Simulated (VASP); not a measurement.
Runs of VASP 6.6.1 on LiH. The structure is that of space group Pm-3m (No. 221), or close to it. The cells are those of the table. 

```tsv
task	cell	k mesh	cutoff (eV)	smearing	gap on the mesh (eV)	pressure (GPa)
relaxation of cell and atoms	relaxed from a = 2.507 Å, 2 atoms	12 × 12 × 12	600	gaussian 0.02 eV	0.73	-0.2
relaxation of cell and atoms	relaxed from a = 2.707 Å, 2 atoms	10 × 10 × 10	750	gaussian 0.02 eV	0.71	0.0
single point	a = 2.507 Å, 2 atoms	12 × 12 × 12	520	gaussian 0.02 eV	0.73	-
single point	a = 2.509 Å, 2 atoms	10 × 10 × 10	750	gaussian 0.02 eV	0.72	-0.2
single point	a = 2.707 Å, 2 atoms	6 × 6 × 6	750	gaussian 0.1 eV	0.79	(a)
single point	a = 2.507 Å, 2 atoms	10 × 10 × 10	750	gaussian 0.02 eV	0.72	-0.2
```

Alike in all rows: level PBE; potentials or basis VASP PAW PBE potentials, release 64 (Li_sv, H); no spin polarisation.

Problem. Estimate the missing entries.

Solution. (a) -5.6.

Caveats: the cutoff is under 1.25 times the usual one of these potentials, so pressure, stress and relaxed cells hold a basis-set (Pulay) error (some runs); the relaxation stopped at its first step, so nothing moved (some runs).

A k mesh can miss the band edges.

Wall times with 2 atoms in the input: PBE single point (4 runs), 4.2 to 12 s each; PBE cell relaxation (2 runs), 7.4 to 36 s each. They ran on one MPI rank of Intel Xeon 6975P-C or Intel Xeon 8259CL. Launch command: `mpirun -np 1 vasp_std > vasp.out`. Each time covers all that its run computed. The hosts were shared with other jobs.
